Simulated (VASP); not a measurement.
# CuI (P1) in VASP: notebook

The runs below take CuI through single point, with r2SCAN.

All numbers are computed with VASP 6.6.1; they aren't measurements. Logs are shortened: lines on timing, memory, paths and dates and some standing lists are left out, and cuts for length are marked.

### Step 1. The cell of the first run

The typed cell holds 16 atoms: a = 8.080 Å, b = 8.080 Å, c = 8.080 Å, α = 60.00°, β = 60.00°, γ = 60.00°.

### Step 2. Single point, r2SCAN

Contents of POSCAR:

```
CuI
1.0
    0.0000000000      5.7136140000      5.7136140000
    5.7136140000      0.0000000000      5.7136140000
    5.7136140000      5.7136140000      0.0000000000
Cu I
8 8
Direct
    0.0003986094      0.0008947927     -0.0017091634
   -0.0002943846      0.0000880353      0.4988338379
    0.0007678153      0.4984188641      0.0001461422
    0.0005699545      0.5001402790      0.4990024702
    0.4987279505     -0.0006206230      0.0000019252
    0.5013389949     -0.0007372742      0.4996281688
    0.5006262236      0.5005969952      0.0003533665
    0.5009953420      0.5002390781      0.5005210362
    0.2496669358      0.2497239926      0.2507160092
    0.2497111285      0.2498296175      0.7496404202
    0.2508778157      0.7496762994      0.2503730564
    0.2495527349      0.7505785305      0.7500345666
    0.7497998640      0.2512647862      0.2494991786
    0.7491901798      0.2504400017      0.7500505809
    0.7504575913      0.7489422632      0.2510855651
    0.7496489087      0.7494877148      0.7501407165
```

Contents of INCAR.step1:

```
SYSTEM = CuI
PREC     = Accurate       ! precision mode
ENCUT    = 520            ! plane-wave cutoff, eV
ISMEAR   = -1             ! smearing method
SIGMA    = 0.026          ! smearing width, eV
LREAL    = Auto         
LASPH    = .True.         ! aspherical terms in the spheres
NELM     = 60             ! most SCF steps
NBANDS   = 86             ! bands
GGA      = PE             ! functional
ALGO     = Normal         ! electronic algorithm
EDIFF    = 1E-4           ! SCF threshold, eV
LWAVE    = .True.         ! write WAVECAR
LCHARG   = .False.        ! write CHGCAR
```

Contents of INCAR.step2:

```
SYSTEM = CuI
PREC     = Accurate       ! precision mode
ENCUT    = 520            ! plane-wave cutoff, eV
EDIFF    = 1E-6           ! SCF threshold, eV
ISMEAR   = -1             ! smearing method
SIGMA    = 0.026          ! smearing width, eV
LREAL    = Auto         
LASPH    = .True.         ! aspherical terms in the spheres
NELM     = 60             ! most SCF steps
ALGO     = Normal         ! electronic algorithm
ISIF     = 2              ! what is computed and relaxed
LWAVE    = .False.        ! write WAVECAR
LCHARG   = .True.         ! write CHGCAR
METAGGA  = R2SCAN         ! meta-GGA
LMIXTAU  = .True.       
LELF     = .True.         ! ELF
LVHAR    = .True.       
NBANDS   = 86             ! bands
ISTART   = 1
```

Contents of KPOINTS:

```
Automatic mesh
0
Gamma
  2 2 2
  0 0 0
```

Potentials or basis: VASP PAW PBE potentials, release 64 (Cu, I).

Run with:

```console
> cat potpaw_PBE.64/Cu/POTCAR potpaw_PBE.64/I/POTCAR > POTCAR
> cp INCAR.step1 INCAR
> mpirun -np 1 vasp_std > vasp.out
> cp INCAR.step2 INCAR
> mpirun -np 1 vasp_std > vasp.out
```

OUTCAR:

```text
SYSTEM = CuI
   PREC = Accurate
   ENCUT = 520
   EDIFF = 1E-6
   ISMEAR = -1
   LREAL = Auto
   LASPH = .True.
   NELM = 60
   ISIF = 2
   METAGGA = R2SCAN
   ISTART = 1

 ion  position               nearest neighbor table
   1  0.000  0.001  0.998-  10 2.85  12 2.85  14 2.85  13 2.87  15 2.87  11 2.87
   2  1.000  0.000  0.499-  11 2.85  13 2.85   9 2.85  16 2.86  12 2.86  14 2.87
   3  0.001  0.498  0.000-  13 2.85  10 2.85   9 2.85  12 2.86  16 2.86  15 2.87
   4  0.001  0.500  0.499-  15 2.85   9 2.85  10 2.86  11 2.86  16 2.86  14 2.86
   5  0.499  0.999  0.000-  11 2.84  10 2.85  16 2.86   9 2.86  14 2.87  15 2.87
   6  0.501  0.999  0.500-  16 2.85  15 2.85  13 2.86  12 2.86  10 2.86   9 2.86
[... 8 lines left out ...]
  15  0.750  0.749  0.251-   4 2.85   8 2.85   6 2.85   3 2.87   1 2.87   5 2.87
  16  0.750  0.749  0.750-   7 2.84   6 2.85   5 2.86   4 2.86   2 2.86   3 2.86

  LATTYP: Found a face centered cubic cell.
 ALAT       =    11.4272280000

  Lattice vectors:

 A1 = (   0.0000000000,   5.7136140000,   5.7136140000)
 A2 = (   5.7136140000,   0.0000000000,   5.7136140000)
 A3 = (   5.7136140000,   5.7136140000,   0.0000000000)

Analysis of symmetry for initial positions (statically):
=====================================================================
 Subroutine PRICEL returns:
 Original cell was already a primitive cell.

 Routine SETGRP: Setting up the symmetry group for a
 face centered cubic supercell.

 Subroutine GETGRP returns: Found  1 space group operations
 (whereof  1 operations were pure point group operations)
 out of a pool of 48 trial point group operations.

The static configuration has the point symmetry C_1 .

Analysis of symmetry for dynamics (positions and initial velocities):
=====================================================================
 Subroutine PRICEL returns:
 Original cell was already a primitive cell.

 Routine SETGRP: Setting up the symmetry group for a
 face centered cubic supercell.

 Subroutine GETGRP returns: Found  1 space group operations
 (whereof  1 operations were pure point group operations)
 out of a pool of 48 trial point group operations.

The dynamic configuration has the point symmetry C_1 .

 Subroutine INISYM returns: Found  1 space group operations
 (whereof  1 operations are pure point group operations),
 and found     1 'primitive' translations

[... 109 lines left out ...]
   IBRION =     -1    ionic relax: 0-MD 1-quasi-New 2-CG
   NFREE  =      0    steps in history (QN), initial steepest desc. (CG)
   ISIF   =      2    stress and relaxation
   ISYM   =      2    0-nonsym 1-usesym 2-fastsym
   POTIM  = 0.5000    time-step for ionic-motion
   TEBEG  =    0.0;   TEEND  =   0.0 temperature during run
   PSTRESS=    0.0 pullay stress
   NELECT =     144.0000    total number of electrons
   NUPDOWN=      -1.0000    fix difference up-down
   EMIN   =  10.00;   EMAX   =-10.00  energy-range for DOS
   EFERMI =   0.00;   METHOD = LEGACY
   ISMEAR =    -1;   SIGMA  =   0.03  broadening in eV -4-tet -1-fermi 0-gaus
   EFERMI_NEDOS =   21; number of points for ismear=-14 and -15
   IALGO  =     38    algorithm
   IMIX   =      4    mixing-type and parameters
     AMIX     =   0.40;   BMIX     =  1.00
     AMIX_MAG =   1.60;   BMIX_MAG =  1.00
  volume/ion in A,a.u.               =      23.32       157.34
  Fermi-wavevector in a.u.,A,eV,Ry     =   1.191996  2.252546 19.331896  1.420854
  Thomas-Fermi vector in A             =   2.328045
   LORBIT       =      0    0 simple, 1 ext, 2 COOP (PROOUT), +10 PAW based schemes
   METAGGA = R2SCAN    functional components
   LHFCALC =     F    Hartree Fock is set to
   AEXX    =    0.0000 exact exchange contribution
   IVDW    =     0    specifies the selected vdW correction
   LEPSILON=     F    determine dielectric tensor
   LRPA    =     F    only Hartree local field effects (RPA)
 non-spin polarized calculation
  energy-cutoff  :      520.00
  volume of cell :      373.05
 maximum number of plane-waves:     10086
   NGX = 31   NGY = 31   NGZ = 31

 number of electron     144.0000054 magnetization

 Free energy of the ion-electron system (eV)
  ---------------------------------------------------
  ext. energy  EPLUGINS =         0.00000000
  ---------------------------------------------------
  free energy    TOTEN  =      -282.31483809 eV

  energy without entropy =     -282.27665819  energy(sigma->0) =     -282.29574814

 E-fermi :   6.0918     XC(G=0): -10.5290

 val. band max:        6.0789629414   @ k =   0.0000   0.0000   0.0000
 cond. band min:       7.6736382088   @ k =   0.0000   0.0000   0.0000
 fundamental gap:      1.5946752674
 Fermi energy:         6.0917809051

 k-point     1 :       0.0000    0.0000    0.0000
  band No.  band energies     occupation
      1      -8.6860      2.00000
      2      -7.6801      2.00000
      3      -7.6799      2.00000
      4      -7.6794      2.00000
      5      -7.6791      2.00000
      6      -7.4457      2.00000
[... 685 lines left out ...]
     83      11.7371      0.00000
     84      11.7411      0.00000
 [bands above 84 left out]

------------------------ aborting loop because EDIFF is reached ----------------------------------------

  FORCE on cell =-STRESS in cart. coord.  units (eV):
  Direction    XX          YY          ZZ          XY          YZ          ZX
  --------------------------------------------------------------------------------------
  -------------------------------------------------------------------------------------
  Total       -0.0338656     -0.0501477     -0.0495868     -0.0029456     -0.0002198     -0.0018215
  in kB       -0.1454477     -0.2153768     -0.2129680     -0.0126509     -0.0009439     -0.0078229
  external PRESSURE =      -0.1912642 kB  Pullay stress =       0.0000000 kB

 VOLUME and BASIS-vectors are now :
 -----------------------------------------------------------------------------
  energy-cutoff  :      520.00
  volume of cell :      373.05
      direct lattice vectors                 reciprocal lattice vectors
     0.000000000  5.713614000  5.713614000    -0.087510287  0.087510287  0.087510287
     5.713614000  0.000000000  5.713614000     0.087510287 -0.087510287  0.087510287
     5.713614000  5.713614000  0.000000000     0.087510287  0.087510287 -0.087510287

 POSITION                                       TOTAL-FORCE (eV/Angst)
 -----------------------------------------------------------------------------------
      5.70896      5.70613      0.00739         0.005256      0.011858     -0.014003
      2.85065      8.56208      5.71243         0.013008      0.018048      0.003258
      2.84861      0.00522      2.85216         0.011391     -0.006062      0.016295
      5.70872      2.85436      2.86087         0.003550      0.002515     -0.009785
      5.71008      2.84955      8.55961         0.003861      0.014057      0.024495
      8.56408      5.71914      8.57386         0.004523     -0.010474     -0.006358
[... 8 lines left out ...]
      5.71377      5.72243      8.56699         0.013170     -0.001582      0.048114
      8.56830      8.56922      8.56549         0.010020     -0.005428      0.032043
 -----------------------------------------------------------------------------------
    total drift:                                0.019095     -0.001259     -0.011287

  FREE ENERGIE OF THE ION-ELECTRON SYSTEM (eV)
  ---------------------------------------------------
  free  energy   TOTEN  =      -282.3148380912 eV

  energy  without entropy=     -282.2766581948  energy(sigma->0) =     -282.29574814
```

OUTCAR.step1:

```text
SYSTEM = CuI
   PREC = Accurate
   ENCUT = 520
   ISMEAR = -1
   LREAL = Auto
   LASPH = .True.
   NELM = 60
[... 944 lines left out ...]
      8.56408      5.71914      8.57386        -0.000025     -0.005566     -0.003853
[... 8 lines left out ...]
      5.71377      5.72243      8.56699         0.005775     -0.022988      0.037051
      8.56830      8.56922      8.56549         0.011916      0.002841      0.028901
 -----------------------------------------------------------------------------------
    total drift:                               -0.003437     -0.001013      0.000574

  FREE ENERGIE OF THE ION-ELECTRON SYSTEM (eV)
  ---------------------------------------------------
  free  energy   TOTEN  =       -40.4533351116 eV

  energy  without entropy=      -40.4177159927  energy(sigma->0) =      -40.43552555
```

It took 20 min on 1 thread of Intel Xeon 6975P-C (Granite Rapids), shared host; peak memory 0.64 GiB.

Results:

```yaml
Free_energy: -282.3148 eV
Pressure: 0.0 GPa
Largest_force: 0.055 eV/Å
Band_gap_on_the_k_mesh: zero (filled and empty bands touch)
```

Forces in eV/Å, atoms in the order of the input:
```
Cu   0.005  0.012 -0.014
Cu   0.013  0.018  0.003
Cu   0.011 -0.006  0.016
Cu   0.004  0.003 -0.010
Cu   0.004  0.014  0.024
Cu   0.005 -0.010 -0.006
Cu  -0.014 -0.016 -0.016
Cu  -0.005 -0.014 -0.009
I   -0.017  0.006  0.017
I    0.001 -0.016 -0.003
I    0.006 -0.003  0.022
I    0.009  0.007 -0.042
I   -0.040  0.021 -0.008
I   -0.005 -0.008 -0.055
I    0.013 -0.002  0.048
I    0.010 -0.005  0.032
```

Caveat: the k points lie up to 0.48 Å⁻¹ apart; the PAW data sets were made with another functional, which shifts forces and pressure a little; spin-orbit coupling is left out, which moves the levels of the heavy elements; semilocal functionals often make such compounds metallic where correlation or magnetic order opens a gap, which also shifts bond lengths.

### Step 3. Single point, r2SCAN

Contents of POSCAR:

```
CuI
1.0
    0.0000000000      5.7151960000      5.7151960000
    5.7151960000      0.0000000000      5.7151960000
    5.7151960000      5.7151960000      0.0000000000
Cu I
8 8
Direct
    0.0008010224      0.0018660777     -0.0033440673
   -0.0001793464      0.0000194219      0.4975789107
    0.0013460606      0.4969204906      0.0003588678
    0.0012803585      0.5000443554      0.4981014649
    0.4974662286     -0.0012020585      0.0002440861
    0.5026705121     -0.0015480659      0.4994947680
    0.5013237516      0.5013723939      0.0005470504
    0.5020763067      0.5002810927      0.5012677605
    0.2493598645      0.2495355365      0.2514348589
    0.2495162896      0.2497047345      0.7491647706
    0.2516413260      0.7492489321      0.2508390788
    0.2490199811      0.7512284793      0.7501002590
    0.7496529428      0.2522658016      0.2488069526
    0.7485481688      0.2506646316      0.7501983309
    0.7509913046      0.7478956977      0.2520679081
    0.7494083318      0.7490872579      0.7500831992
```

Contents of INCAR.step1:

```
PREC = Accurate
ENCUT = 520
ISMEAR = -1
SIGMA = 0.026
LREAL = Auto
LASPH = True
NELM = 60
NBANDS = 86
GGA = PE
ALGO = Normal
EDIFF = 1E-4
LWAVE = True
LCHARG = False
```

Contents of INCAR.step2:

```
PREC = Accurate
ENCUT = 520
EDIFF = 1E-6
ISMEAR = -1
SIGMA = 0.026
LREAL = Auto
LASPH = True
NELM = 60
ALGO = Normal
ISIF = 2
LWAVE = False
LCHARG = False
METAGGA = R2SCAN
LMIXTAU = True
NBANDS = 86
ISTART = 1
```

Contents of KPOINTS:

```
Automatic mesh
0
Gamma
  2 2 2
```

Potentials or basis: VASP PAW PBE potentials, release 64 (Cu, I).

Run with:

```console
> cat potpaw_PBE.64/Cu/POTCAR potpaw_PBE.64/I/POTCAR > POTCAR
> cp INCAR.step1 INCAR
> mpirun -np 1 vasp_std > vasp.out
> cp INCAR.step2 INCAR
> mpirun -np 1 vasp_std > vasp.out
```

Wall time 19 min (1 thread of Intel Xeon 6975P-C (Granite Rapids), shared host); peak memory 0.64 GiB.

It converged, with:

```yaml
Free_energy: -282.3120 eV
Pressure: -0.1 GPa
Largest_force: 0.107 eV/Å
Band_gap_on_the_k_mesh: zero (filled and empty bands touch)
```

Forces in eV/Å, atoms in the order of the input:
```
Cu   0.007  0.018 -0.023
Cu   0.025  0.028  0.005
Cu   0.017 -0.007  0.030
Cu   0.009  0.003 -0.018
Cu   0.004  0.019  0.038
Cu   0.005 -0.020 -0.011
Cu  -0.026 -0.027 -0.030
Cu  -0.007 -0.022 -0.011
I   -0.036  0.010  0.025
I    0.007 -0.026 -0.002
I    0.012  0.000  0.051
I    0.023  0.019 -0.077
I   -0.074  0.041 -0.009
I   -0.009 -0.024 -0.104
I    0.024  0.000  0.077
I    0.019 -0.011  0.060
```

Levels at points of the mesh, in eV from the Fermi level:
```csv
k point,band 68,band 69,band 70,band 71,band 72,band 73,band 74,band 75,band 76,band 77
"(0.00, 0.00, 0.00)",-0.02,-0.02,-0.02,-0.02,-0.02,-0.02,-0.01,-0.01,1.58,3.31
"(0.50, 0.00, 0.00)",-1.09,-0.65,-0.65,-0.65,-0.65,1.98,1.98,1.99,2.00,2.01
"(0.00, 0.50, 0.00)",-1.09,-0.66,-0.65,-0.65,-0.64,1.98,1.99,2.00,2.00,2.00
"(0.00, 0.00, 0.50)",-1.09,-0.66,-0.66,-0.65,-0.64,1.98,1.99,1.99,2.00,2.01
"(0.50, 0.50, 0.50)",-1.09,-0.66,-0.66,-0.64,-0.64,1.97,1.98,1.99,2.01,2.01
"(0.50, 0.50, 0.00)",-1.28,-0.16,-0.15,-0.15,-0.15,2.49,2.50,2.93,2.93,3.58
"(0.00, 0.50, 0.50)",-1.28,-0.16,-0.16,-0.15,-0.15,2.49,2.50,2.93,2.93,3.57
"(0.50, 0.00, 0.50)",-1.28,-0.16,-0.16,-0.15,-0.15,2.49,2.50,2.93,2.93,3.56
```

Caveat: the k points lie up to 0.48 Å⁻¹ apart; the PAW data sets were made with another functional, which shifts forces and pressure a little; spin-orbit coupling is left out, which moves the levels of the heavy elements; semilocal functionals often make such compounds metallic where correlation or magnetic order opens a gap, which also shifts bond lengths.
